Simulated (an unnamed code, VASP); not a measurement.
## Two plane-wave programs on CrNi

```
CELL_PARAMETERS angstrom
1.24449 0.71851 4.14780
-1.24449 0.71851 4.14780
0.00000 -1.43702 4.14780
ATOMIC_POSITIONS crystal
Ni 0.50000 0.50000 0.50000
Cr 0.00000 0.00000 0.00000
```

Alike in both runs: task single point; functional PBE; k mesh 12 × 12 × 12; occupations fermi-dirac, width 0.05 eV; no spin polarisation.

|  | VASP | unnamed code |
| --- | --- | --- |
| version | VASP 6.6.1 | unnamed code |
| potentials or method | VASP PAW PBE potentials, release 64 (Ni, Cr_pv) | unnamed-code PAW |
| plane-wave cutoff (eV) | 520 | 420 |
| valence electrons in the cell | 22 | 32 |

The unnamed code gave:

```
gap on the k mesh at the Fermi level (eV)                     : none
pressure (GPa)                                                : 1.9
traceless stress, the component that is largest in VASP (GPa) : 2.08
```

Q: Which values does VASP return?

A: gap on the k mesh at the Fermi level (eV): none; pressure (GPa): 1.6; traceless stress, the component that is largest in VASP (GPa): 2.28.

A gap of «none» marks a metal or a gap that the smearing closes. VASP's potentials hold 22 valence electrons a cell and the unnamed code's 32, so a difference there can come from the potentials and not from the codes.

Cost of the runs:

|  | VASP | unnamed code |
| --- | --- | --- |
| wall time | not given | 4.9 s |
| run on | 1 core | 2 threads |
| processor | virtual AMD Turin | Arm Neoverse V1 |
| launch command | `mpirun -np 1 vasp_std > vasp.out` | `dft run input.yaml --threads 2 --pin off --max-ram 5632MiB --backend cpu --events-out ev --progress --plain --runs-dir out` |

Each time is that of a single run on a host shared with other jobs, which can slow it. A run may also have computed things that aren't shown. The unnamed code was a development build.
